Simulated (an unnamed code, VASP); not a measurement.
**One calculation of AlAu2, two programs**

The input INCAR:

```
SYSTEM = AlAu2
ALGO = Fast
EDIFF = 1E-6
ENCUT = 520
GGA = CA
ISIF = 2
ISMEAR = 0
LASPH = .TRUE.
LCHARG = .FALSE.
LREAL = .FALSE.
LWAVE = .FALSE.
NBANDS = 20
NELM = 80
PREC = Accurate
SIGMA = 0.15
```

Contents of KPOINTS:

```
k-points
0
G
  16 16 16
  0 0 0
```

File POSCAR:

```
AlAu2
1.0
   -1.6827788245      1.6827788245      4.1734597627
    1.6827788245     -1.6827788245      4.1734597627
    1.6827788245      1.6827788245     -4.1734597627
Al Au
1 2
Direct
    0.0000000000      0.0000000000      0.0000000000
    0.6397166978      0.6397166978      0.0000000000
    0.3602833022      0.3602833022      0.0000000000
```

Input for the unnamed code:

```yaml
crystal:
  lattice:
    - [-1.6827788245, 1.6827788245, 4.1734597627]
    - [1.6827788245, -1.6827788245, 4.1734597627]
    - [1.6827788245, 1.6827788245, -4.1734597627]
  atoms:
    - { symbol: Al, position: [0.0, 0.0, 0.0] }
    - { symbol: Au, position: [0.6397166978, 0.6397166978, 0.0] }
    - { symbol: Au, position: [0.3602833022, 0.3602833022, 0.0] }
basis:
  ecutwfc: 420
kpoints:
  mp_grid: { grid: [16, 16, 16] }
hamiltonian:
  xc: lda
scf:
  occupations: { method: gaussian, width: 0.15 }
output:
  forces: true
  stress: true
  eigenvalues: true
  write_density: true
  write_potential: true
  elf: true
  volumetric_format: npy
```

Alike in both runs: task single point; functional LDA; k mesh 16 × 16 × 16; occupations gaussian, width 0.15 eV; no spin polarisation.

|  | VASP | unnamed code |
| --- | --- | --- |
| version | VASP 6.6.1 | unnamed code |
| potentials or method | VASP PAW LDA potentials, release 64 (Al, Au) | scalar-relativistic, plane waves, PAW |
| plane-wave cutoff (eV) | 520 | 420 |
| valence electrons in the cell | 25 | 41 |

|  | VASP | unnamed code | unnamed code less VASP |
| --- | --- | --- | --- |
| gap on the k mesh at the Fermi level (eV) | none | none | - |
| pressure (GPa) | 13.8 | 13.4 | -0.39 |
| traceless stress, the component that is largest in VASP (GPa) | 27.66 | 27.59 | -0.070 |
| rms of the force components (eV/Å) | 3.022 | 3.008 | -0.0137 |

LDA's correlation is that of Perdew and Zunger in VASP and of Perdew and Wang (1992) in the unnamed code. Atom by atom the forces differ by 0.014 eV/Å (rms over components). A gap of «none» marks a metal or a gap that the smearing closes. VASP's potentials hold 25 valence electrons a cell and the unnamed code's 41, so a difference there can come from the potentials and not from the codes.

Neither program's run includes spin-orbit coupling.

How long it took:

|  | unnamed code | VASP |
| --- | --- | --- |
| wall time | 15 s | not given |
| run on | 2 threads | 1 core |
| processor | Arm Neoverse V1 | Intel Xeon 8259CL |
| launch command | `dft run input.yaml --threads 2 --pin off --max-ram 4096MiB --backend cpu --events-out ev --progress --plain --runs-dir out` | `mpirun -np 1 vasp_std > vasp.out` |

Each time is that of a single run on a shared host, so it is rough. A time includes anything else that the run computed. The unnamed code was a development build.
